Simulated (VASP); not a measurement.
# Sn2GeO3 (P-6m2) in VASP: single point with PBE

Aim: the single point of Sn2GeO3 with PBE.

Program: VASP 6.6.1. These are calculated values, not measurements. Logs are shortened: lines on timing, memory, paths and dates and some standing lists are left out, and cuts for length are marked.

## 1. The cell of the first run

The structure is hexagonal, space group P-6m2 (No. 187). Conventional cell: a = 3.758 Å, b = 3.758 Å, c = 8.015 Å, α = 90.00°, β = 90.00°, γ = 120.00°. Sn (site symmetry 3m) has 9 O at 2.61 to 3.35 Å and 1 Sn at 2.90 Å and 3 Ge at 3.35 Å within 3.4 Å. Within 2.9 Å of Ge (site symmetry -6m2) lie 3 O at 2.17 Å. Within 2.9 Å of O (site symmetry -6m2) lie 3 O at 2.17 Å and 6 Sn at 2.61 Å. Within 2.9 Å of O (site symmetry -6m2) lie 3 Ge at 2.17 Å. Within 2.9 Å of O (site symmetry -6m2) lie 3 O at 2.17 Å and 6 Sn at 2.61 Å.

The cell was generated, and may not be a known phase.

## 2. Single point, PBE

INCAR reads:

```
PREC     = Accurate       # precision mode
ENCUT    = 600            # plane-wave cutoff, eV
EDIFF    = 1E-6           # SCF threshold, eV
ISMEAR   = 0              # smearing method
SIGMA    = 0.15           # smearing width, eV
LREAL    = F              # projectors in reciprocal space
LASPH    = T              # aspherical terms in the spheres
NELM     = 120            # most SCF steps
ALGO     = Normal         # electronic algorithm
ISIF     = 2              # what is computed and relaxed
LWAVE    = F              # write WAVECAR
LCHARG   = F              # write CHGCAR
GGA      = PE             # functional
NBANDS   = 39             # bands
GGA_COMPAT= F
```

KPOINTS reads:

```
regular mesh
0
Gamma
  4 4 2
```

POSCAR reads:

```
Sn2GeO3
1.0
    3.7583293912     -0.0000000028      0.0000000000
   -1.8791646932      3.2548087300      0.0000000000
    0.0000000000      0.0000000000      8.0151771235
Sn Ge O
2 1 3
Direct
    0.3333333333      0.6666666667      0.8187906641
    0.3333333333      0.6666666667      0.1812093359
    0.6666666667      0.3333333333      0.5000000000
    0.6666666667      0.3333333333      0.0000000000
    0.0000000000      0.0000000000      0.5000000000
    0.0000000000      0.0000000000      0.0000000000
```

Potentials or basis: VASP PAW PBE potentials, release 64 (Sn_d, Ge_d, O).

Launch:

```bash
> cat potpaw_PBE.64/Sn_d/POTCAR potpaw_PBE.64/Ge_d/POTCAR potpaw_PBE.64/O/POTCAR > POTCAR
> mpirun -np 1 vasp_std > vasp.out
```

OUTCAR:

```text
PREC = Accurate
   ENCUT = 600
   EDIFF = 1E-6
   ISMEAR = 0
   LREAL = F
   LASPH = T
   NELM = 120
   ISIF = 2
   GGA = PE

 ion  position               nearest neighbor table
   1  0.333  0.667  0.819-   4 2.61   6 2.61   4 2.61   6 2.61   6 2.61   4 2.61   2 2.90
   2  0.333  0.667  0.181-   4 2.61   6 2.61   4 2.61   6 2.61   6 2.61   4 2.61   1 2.90
   3  0.667  0.333  0.500-   5 2.17   5 2.17   5 2.17
   4  0.667  0.333  0.000-   1 2.61   2 2.61   1 2.61   2 2.61   1 2.61   2 2.61
   5  0.000  0.000  0.500-   3 2.17   3 2.17   3 2.17
   6  0.000  0.000  0.000-   1 2.61   2 2.61   1 2.61   2 2.61   1 2.61   2 2.61

  LATTYP: Found a hexagonal cell.
 ALAT       =     3.7583293912
 C/A-ratio  =     2.1326436002

  Lattice vectors:

 A1 = (   3.7583293912,  -0.0000000028,   0.0000000000)
 A2 = (  -1.8791646932,   3.2548087300,   0.0000000000)
 A3 = (   0.0000000000,   0.0000000000,   8.0151771235)

Analysis of symmetry for initial positions (statically):
=====================================================================
 Subroutine PRICEL returns:
 Original cell was already a primitive cell.

 Routine SETGRP: Setting up the symmetry group for a
 hexagonal supercell.

 Subroutine GETGRP returns: Found 12 space group operations
 (whereof 12 operations were pure point group operations)
 out of a pool of 24 trial point group operations.

The static configuration has the point symmetry D_3h.

Analysis of symmetry for dynamics (positions and initial velocities):
=====================================================================
 Subroutine PRICEL returns:
 Original cell was already a primitive cell.

 Routine SETGRP: Setting up the symmetry group for a
 hexagonal supercell.

 Subroutine GETGRP returns: Found 12 space group operations
 (whereof 12 operations were pure point group operations)
 out of a pool of 24 trial point group operations.

The dynamic configuration has the point symmetry D_3h.

 Subroutine INISYM returns: Found 12 space group operations
 (whereof 12 operations are pure point group operations),
 and found     1 'primitive' translations

----------------------------------------------------------------------------------------

                                     Primitive cell

  volume of cell :      98.0468

  direct lattice vectors                    reciprocal lattice vectors
[... 73 lines left out ...]
   LNONCOLLINEAR =      F non collinear calculations
   LSORBIT =      F    spin-orbit coupling
   LASPH  =      T    aspherical Exc in radial PAW
   ENCUT  =  600.0 eV  44.10 Ry    6.64 a.u.   7.51  7.51 16.01*2*pi/ulx,y,z
   NELM   =    120;   NELMIN=  2; NELMDL= -5     # of ELM steps
   EDIFF  = 0.1E-05   stopping-criterion for ELM
   LREAL  =      F    real-space projection
[... 7 lines left out ...]
   TEBEG  =    0.0;   TEEND  =   0.0 temperature during run
   PSTRESS=    0.0 pullay stress
   NELECT =      60.0000    total number of electrons
   NUPDOWN=      -1.0000    fix difference up-down
   EMIN   =  10.00;   EMAX   =-10.00  energy-range for DOS
   EFERMI =   0.00;   METHOD = LEGACY
   ISMEAR =     0;   SIGMA  =   0.15  broadening in eV -4-tet -1-fermi 0-gaus
   EFERMI_NEDOS =   21; number of points for ismear=-14 and -15
   IALGO  =     38    algorithm
   IMIX   =      4    mixing-type and parameters
     AMIX     =   0.40;   BMIX     =  1.00
     AMIX_MAG =   1.60;   BMIX_MAG =  1.00
  volume/ion in A,a.u.               =      16.34       110.28
  Fermi-wavevector in a.u.,A,eV,Ry     =   1.389891  2.626513 26.283697  1.931797
  Thomas-Fermi vector in A             =   2.513878
   LORBIT       =      0    0 simple, 1 ext, 2 COOP (PROOUT), +10 PAW based schemes
   GGA     = PE    functional components
   LHFCALC =     F    Hartree Fock is set to
   AEXX    =    0.0000 exact exchange contribution
   IVDW    =     0    specifies the selected vdW correction
   LEPSILON=     F    determine dielectric tensor
   LRPA    =     F    only Hartree local field effects (RPA)
 non-spin polarized calculation
 Gauss-broadening in eV      SIGMA  =   0.15
  energy-cutoff  :      600.00
  volume of cell :       98.05
 maximum number of plane-waves:      3294
   NGX = 15   NGY = 15   NGZ = 33

 number of electron      60.0000018 magnetization

 Free energy of the ion-electron system (eV)
  ---------------------------------------------------
  ext. energy  EPLUGINS =         0.00000000
  ---------------------------------------------------
  free energy    TOTEN  =       -28.20171431 eV

  energy without entropy =      -28.16759861  energy(sigma->0) =      -28.18465646

 E-fermi :   6.4072     XC(G=0): -10.6515

 val. band max:        6.3740915480   @ k =   0.5000  -0.0000   0.5000
 cond. band min:       6.5089808700   @ k =   0.0000   0.0000   0.5000
 fundamental gap:      0.1348893220
 Fermi energy:         6.4072132024

 k-point     1 :       0.0000    0.0000    0.0000
  band No.  band energies     occupation
      1     -18.1930      2.00000
      2     -18.1930      2.00000
      3     -18.1502      2.00000
      4     -18.1362      2.00000
      5     -18.1362      2.00000
      6     -15.4763      2.00000
[... 325 lines left out ...]
     38      11.8963      0.00000
     39      14.6753      0.00000

------------------------ aborting loop because EDIFF is reached ----------------------------------------

  FORCE on cell =-STRESS in cart. coord.  units (eV):
  Direction    XX          YY          ZZ          XY          YZ          ZX
  --------------------------------------------------------------------------------------
  -------------------------------------------------------------------------------------
  Total       -0.0136555     -0.0136555      0.0418403      0.0000000      0.0000000      0.0000000
  in kB       -0.2231432     -0.2231432      0.6837101      0.0000000      0.0000000      0.0000000
  external PRESSURE =       0.0791412 kB  Pullay stress =       0.0000000 kB

 VOLUME and BASIS-vectors are now :
 -----------------------------------------------------------------------------
  energy-cutoff  :      600.00
  volume of cell :       98.05
      direct lattice vectors                 reciprocal lattice vectors
     3.758329391 -0.000000003  0.000000000     0.266075667  0.153618858  0.000000000
    -1.879164693  3.254808730  0.000000000     0.000000000  0.307237716  0.000000000
     0.000000000  0.000000000  8.015177123     0.000000000  0.000000000  0.124763306

 POSITION                                       TOTAL-FORCE (eV/Angst)
 -----------------------------------------------------------------------------------
      0.00000      2.16987      6.56275         0.000000      0.000000      0.006495
      0.00000      2.16987      1.45242         0.000000     -0.000000     -0.006495
      1.87916      1.08494      4.00759         0.000000     -0.000000      0.000000
      1.87916      1.08494      0.00000        -0.000000      0.000000      0.000000
      0.00000      0.00000      4.00759        -0.000000      0.000000      0.000000
      0.00000      0.00000      0.00000        -0.000000      0.000000      0.000000
 -----------------------------------------------------------------------------------
    total drift:                               -0.000002      0.000001     -0.000000

  FREE ENERGIE OF THE ION-ELECTRON SYSTEM (eV)
  ---------------------------------------------------
  free  energy   TOTEN  =       -28.2017143058 eV

  energy  without entropy=      -28.1675986103  energy(sigma->0) =      -28.18465646
```

OSZICAR:

```text
N       E                     dE             d eps       ncg     rms          rms(c)
DAV:   1     0.720379238674E+03    0.72038E+03   -0.31294E+04   736   0.332E+03
DAV:   2     0.114048993721E+03   -0.60633E+03   -0.57561E+03   624   0.859E+02
DAV:   3    -0.239065134335E+02   -0.13796E+03   -0.13130E+03   724   0.243E+02
DAV:   4    -0.345809593047E+02   -0.10674E+02   -0.10556E+02   722   0.762E+01
DAV:   5    -0.348754132033E+02   -0.29445E+00   -0.29432E+00   666   0.132E+01    0.156E+01
DAV:   6    -0.327265820643E+02    0.21488E+01   -0.93689E+01   896   0.583E+01    0.171E+01
DAV:   7    -0.285273820493E+02    0.41992E+01   -0.25809E+01   803   0.182E+01    0.627E+00
DAV:   8    -0.282754387971E+02    0.25194E+00   -0.44271E+00   739   0.701E+00    0.270E+00
DAV:   9    -0.282207015291E+02    0.54737E-01   -0.47608E-01   705   0.360E+00    0.115E+00
DAV:  10    -0.282044635277E+02    0.16238E-01   -0.12218E-01   805   0.179E+00    0.510E-01
DAV:  11    -0.282012541454E+02    0.32094E-02   -0.22258E-02   727   0.829E-01    0.207E-01
DAV:  12    -0.282014907014E+02   -0.23656E-03   -0.30333E-03   811   0.343E-01    0.910E-02
DAV:  13    -0.282017067090E+02   -0.21601E-03   -0.33256E-04   744   0.130E-01    0.341E-02
DAV:  14    -0.282017136064E+02   -0.68973E-05   -0.88570E-05   750   0.598E-02    0.786E-03
DAV:  15    -0.282017138555E+02   -0.24915E-06   -0.10289E-05   666   0.192E-02    0.484E-03
DAV:  16    -0.282017143058E+02   -0.45025E-06   -0.14683E-06   501   0.911E-03
   1 F= -.28201714E+02 E0= -.28184656E+02  d E =-.341157E-01
```

stdout:

```text
POSCAR found type information on POSCAR SnGeO
 POSCAR found :  3 types and       6 ions
 scaLAPACK will be used
 LDA part: xc-table for (Slater+PW92), standard interpolation
 POSCAR, INCAR and KPOINTS ok, starting setup
 FFT: planning ... GRIDC
 FFT: planning ... GRID_SOFT
 FFT: planning ... GRID
 WAVECAR not read
 entering main loop
```

Run time: 73 s. Hardware: 1 thread of Intel Xeon (Emerald Rapids), shared host; peak memory 0.24 GiB.

What came out:

| Property | Result |
| --- | --- |
| Free energy | -28.2017 eV |
| Pressure | 0.0 GPa |
| Largest force | 0.006 eV/Å |
| Band gap on the k mesh | zero (filled and empty bands touch) |

Forces in eV/Å, atoms in the order of the input:
```
Sn   0.000  0.000  0.006
Sn   0.000  0.000 -0.006
Ge   0.000  0.000  0.000
O    0.000  0.000  0.000
O    0.000  0.000  0.000
O    0.000  0.000  0.000
```

Levels at points of the mesh, in eV from the Fermi level:
```csv
k point,band 26,band 27,band 28,band 29,band 30,band 31,band 32,band 33,band 34,band 35
"(0.00, 0.00, 0.00)",-3.78,-1.96,-1.96,-1.70,-1.05,0.66,3.07,3.60,3.60,5.13
"(0.50, 0.00, 0.00)",-2.93,-2.11,-1.77,-1.15,-0.03,0.26,0.98,1.63,3.00,3.90
"(0.00, 0.00, 0.50)",-3.43,-1.96,-1.96,-1.68,-1.28,0.10,3.43,3.43,4.75,5.63
"(0.50, 0.00, 0.50)",-2.91,-2.41,-1.52,-1.21,-0.16,-0.03,1.82,2.56,2.70,3.09
```

Caveat: the k points lie up to 0.48 Å⁻¹ apart; spin-orbit coupling is left out, which moves the levels of the heavy elements.

The gap in the log of VASP goes by the Fermi energy; the results here count the filled bands.